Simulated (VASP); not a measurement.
Input of a VASP 6.6.1 run:

Contents of INCAR:

```
SYSTEM = HfC
ALGO = Normal
EDIFF = 1E-6
ENCUT = 600
GGA = PS
GGA_COMPAT = .FALSE.
ISIF = 2
ISMEAR = 1
LASPH = .TRUE.
LCHARG = .FALSE.
LREAL = .FALSE.
LWAVE = .FALSE.
NBANDS = 22
NELM = 120
PREC = Accurate
SIGMA = 0.1
```

File KPOINTS:

```
k-points
0
G
  8 8 5
  0 0 0
```

Contents of POSCAR:

```
HfC
1.0
    3.2512341678      0.0000000000      0.0000000000
   -1.6256170888      2.8156513822      0.0000000000
    0.0000000000      0.0000000000      5.0601015024
Hf C
2 2
Direct
    0.6666666667      0.3333333333      0.7500000000
    0.3333333333      0.6666666667      0.2500000000
    0.0000000000      0.0000000000      0.0000000000
    0.0000000000      0.0000000000      0.5000000000
```

Potentials or basis: VASP PAW PBE potentials, release 64 (Hf_pv, C).

The run is started by

```console
$ cat potpaw_PBE.64/Hf_pv/POTCAR potpaw_PBE.64/C/POTCAR > POTCAR
$ mpirun -np 1 vasp_std > vasp.out
```

Task: Estimate the pressure.

Result: 13.8 GPa.

Task: Predict the band gap on the k mesh.

Result: Zero (bands 14 and 15 overlap by 1.24 eV).

Stress tensor (GPa, compression positive):
```
13.54  0.00  0.00
 0.00 13.54  0.00
 0.00  0.00 14.43
```

Caveat: the cell stands under pressure; the PAW data sets were made with another functional, which shifts forces and pressure a little; spin-orbit coupling is left out, which moves the levels of the heavy elements.

The PBEsol single point behind this (4 atoms in its input) took 29 s of wall time on one MPI rank of Intel Xeon 8481C. The host was shared with other jobs.
